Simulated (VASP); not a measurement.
## Na27OF26 (a cell with a defect): electric field gradients with PBE

Na27OF26 (a cell with a defect):

```
Na O F
1.0
     0.00000    6.85768    6.85768
     6.85768    0.00000    6.85768
     6.85768    6.85768    0.00000
Na O F
27 1 26
Direct
  0.00000 0.00000 0.00000
  0.00000 0.00000 0.33333
  0.00000 0.00000 0.66667
  0.00000 0.33333 0.00000
  0.00000 0.33333 0.33333
  0.00000 0.33333 0.66667
  0.00000 0.66667 0.00000
  0.00000 0.66667 0.33333
  0.00000 0.66667 0.66667
  0.33333 0.00000 0.00000
  0.33333 0.00000 0.33333
  0.33333 0.00000 0.66667
  0.33333 0.33333 0.00000
  0.33333 0.33333 0.33333
  0.33333 0.33333 0.66667
  0.33333 0.66667 0.00000
  0.33333 0.66667 0.33333
  0.33333 0.66667 0.66667
  0.66667 0.00000 0.00000
  0.66667 0.00000 0.33333
  0.66667 0.00000 0.66667
  0.66667 0.33333 0.00000
  0.66667 0.33333 0.33333
  0.66667 0.33333 0.66667
  0.66667 0.66667 0.00000
  0.66667 0.66667 0.33333
  0.66667 0.66667 0.66667
  0.16667 0.16667 0.16667
  0.16667 0.16667 0.50000
  0.16667 0.16667 0.83333
  0.16667 0.50000 0.16667
  0.16667 0.50000 0.50000
  0.16667 0.50000 0.83333
  0.16667 0.83333 0.16667
  0.16667 0.83333 0.50000
  0.16667 0.83333 0.83333
  0.50000 0.16667 0.16667
  0.50000 0.16667 0.50000
  0.50000 0.16667 0.83333
  0.50000 0.50000 0.16667
  0.50000 0.50000 0.50000
  0.50000 0.50000 0.83333
  0.50000 0.83333 0.16667
  0.50000 0.83333 0.50000
  0.50000 0.83333 0.83333
  0.83333 0.16667 0.16667
  0.83333 0.16667 0.50000
  0.83333 0.16667 0.83333
  0.83333 0.50000 0.16667
  0.83333 0.50000 0.50000
  0.83333 0.50000 0.83333
  0.83333 0.83333 0.16667
  0.83333 0.83333 0.50000
  0.83333 0.83333 0.83333
```

- Program: VASP 6.6.1
- Task: electric field gradients
- Functional: PBE
- Potentials or basis: VASP PAW PBE potentials, release 64 (Na_pv, O, F)
- Cutoff: 520 eV
- k mesh: 3 × 3 × 3
- Occupations: fermi-dirac, width 0.01 eV
- Spin: no spin polarisation
- Dipole correction: no
- Charge: -1
- Further INCAR settings: LREAL = Auto; ALGO = Normal; EDIFF = 1e-08; NBANDS = 222; NELECT = 378.0

```
Largest force                           : 0.812 eV/Å
Largest electric field gradient by atom : Na -0.8, -12.9, +1.2, -0.0 (each value once); O +0.0; F -10.4, +2.5, +2.6, -2.5 (each value once) V/Å²
```

Forces in eV/Å, atoms in the order of the input:
```
Na   0.167  0.167  0.167
Na   0.000  0.000  0.812
Na  -0.167 -0.167  0.167
Na   0.000  0.812  0.000
Na  -0.812  0.000  0.000
Na  -0.082  0.082  0.000
Na  -0.167  0.167 -0.167
Na  -0.082  0.000  0.082
Na   0.000  0.082  0.082
Na   0.812  0.000  0.000
Na   0.000 -0.812  0.000
Na   0.082 -0.082  0.000
Na   0.000  0.000 -0.812
Na  -0.167 -0.167 -0.167
Na   0.167  0.167 -0.167
Na   0.082  0.000 -0.082
Na   0.167 -0.167  0.167
Na   0.000 -0.082 -0.082
Na   0.167 -0.167 -0.167
Na   0.000 -0.082  0.082
Na   0.082  0.000  0.082
Na   0.000  0.082 -0.082
Na  -0.167  0.167  0.167
Na  -0.082  0.000 -0.082
Na   0.082  0.082  0.000
Na  -0.082 -0.082  0.000
Na   0.000  0.000  0.000
O    0.000  0.000  0.000
F    0.416  0.416  0.000
F   -0.416 -0.416  0.000
F    0.416  0.000  0.416
F    0.008 -0.008 -0.008
F    0.000 -0.416  0.416
F   -0.416  0.000 -0.416
F    0.000  0.416 -0.416
F   -0.008  0.008  0.008
F    0.000  0.416  0.416
F   -0.008  0.008 -0.008
F   -0.416  0.000  0.416
F   -0.008 -0.008  0.008
F    0.008  0.008  0.008
F    0.000  0.000  0.191
F   -0.416  0.416  0.000
F    0.000  0.191  0.000
F   -0.191  0.000  0.000
F    0.000 -0.416 -0.416
F    0.416  0.000 -0.416
F    0.008 -0.008  0.008
F    0.416 -0.416  0.000
F    0.191  0.000  0.000
F    0.000 -0.191  0.000
F    0.008  0.008 -0.008
F    0.000  0.000 -0.191
F   -0.008 -0.008 -0.008
```

Levels at points of the mesh, in eV from the Fermi level:
```tsv
k point	band 187	band 188	band 189	band 190	band 191	band 192
(0.00, 0.00, 0.00)	-0.29	-0.29	-0.29	1.19	3.95	4.11
```

Electric field gradients, principal values (V/Å²):
| atom | least | middle | greatest (by size) |
| --- | --- | --- | --- |
| 1 Na | 0.419 | 0.419 | -0.839 |
| 2 Na | 6.455 | 6.460 | -12.915 |
| 3 Na | 0.412 | 0.419 | -0.832 |
| 4 Na | 6.455 | 6.460 | -12.915 |
| 5 Na | 6.455 | 6.460 | -12.915 |
| 6 Na | -0.474 | -0.722 | 1.196 |
| 7 Na | 0.412 | 0.419 | -0.832 |
| 8 Na | -0.474 | -0.722 | 1.196 |
| 9 Na | -0.479 | -0.717 | 1.196 |
| 10 Na | 6.455 | 6.460 | -12.915 |
| 11 Na | 6.455 | 6.460 | -12.915 |
| 12 Na | -0.474 | -0.722 | 1.196 |
| 13 Na | 6.455 | 6.460 | -12.915 |
| 14 Na | 0.419 | 0.419 | -0.839 |
| 15 Na | 0.412 | 0.419 | -0.832 |
| 16 Na | -0.474 | -0.722 | 1.196 |
| 17 Na | 0.412 | 0.419 | -0.832 |
| 18 Na | -0.479 | -0.717 | 1.196 |
| 19 Na | 0.412 | 0.419 | -0.832 |
| 20 Na | -0.474 | -0.722 | 1.196 |
| 21 Na | -0.479 | -0.717 | 1.196 |
| 22 Na | -0.474 | -0.722 | 1.196 |
| 23 Na | 0.412 | 0.419 | -0.832 |
| 24 Na | -0.479 | -0.717 | 1.196 |
| 25 Na | -0.479 | -0.717 | 1.196 |
| 26 Na | -0.479 | -0.717 | 1.196 |
| 27 Na | 0.003 | 0.003 | -0.006 |
| 28 O | -0.002 | -0.002 | 0.004 |
| 29 F | 4.882 | 5.489 | -10.372 |
| 30 F | 4.882 | 5.489 | -10.372 |
| 31 F | 4.882 | 5.489 | -10.372 |
| 32 F | -1.260 | -1.279 | 2.539 |
| 33 F | 4.882 | 5.503 | -10.386 |
| 34 F | 4.882 | 5.489 | -10.372 |
| 35 F | 4.882 | 5.503 | -10.386 |
| 36 F | -1.260 | -1.279 | 2.539 |
| 37 F | 4.882 | 5.489 | -10.372 |
| 38 F | -1.260 | -1.279 | 2.539 |
| 39 F | 4.882 | 5.503 | -10.386 |
| 40 F | -1.260 | -1.279 | 2.539 |
| 41 F | -1.279 | -1.279 | 2.557 |
| 42 F | 1.235 | 1.249 | -2.484 |
| 43 F | 4.882 | 5.503 | -10.386 |
| 44 F | 1.235 | 1.249 | -2.484 |
| 45 F | 1.235 | 1.249 | -2.484 |
| 46 F | 4.882 | 5.489 | -10.372 |
| 47 F | 4.882 | 5.503 | -10.386 |
| 48 F | -1.260 | -1.279 | 2.539 |
| 49 F | 4.882 | 5.503 | -10.386 |
| 50 F | 1.235 | 1.249 | -2.484 |
| 51 F | 1.235 | 1.249 | -2.484 |
| 52 F | -1.260 | -1.279 | 2.539 |
| 53 F | 1.235 | 1.249 | -2.484 |
| 54 F | -1.279 | -1.279 | 2.557 |

It took 3.9 min on 1 × NVIDIA H100 80GB with 1 thread of AMD EPYC 7R13 Processor (Zen 3), with other jobs on the host, peak memory 1.8 GiB.

Caveat: the cell carries a net charge on a neutralising background, which shifts energy and pressure; the cell is charged against a uniform background, so pressure and absolute levels hang on convention; without QUAD_EFG the Cq values of the log hold for a quadrupole moment of 1 mb, not for the nuclei.
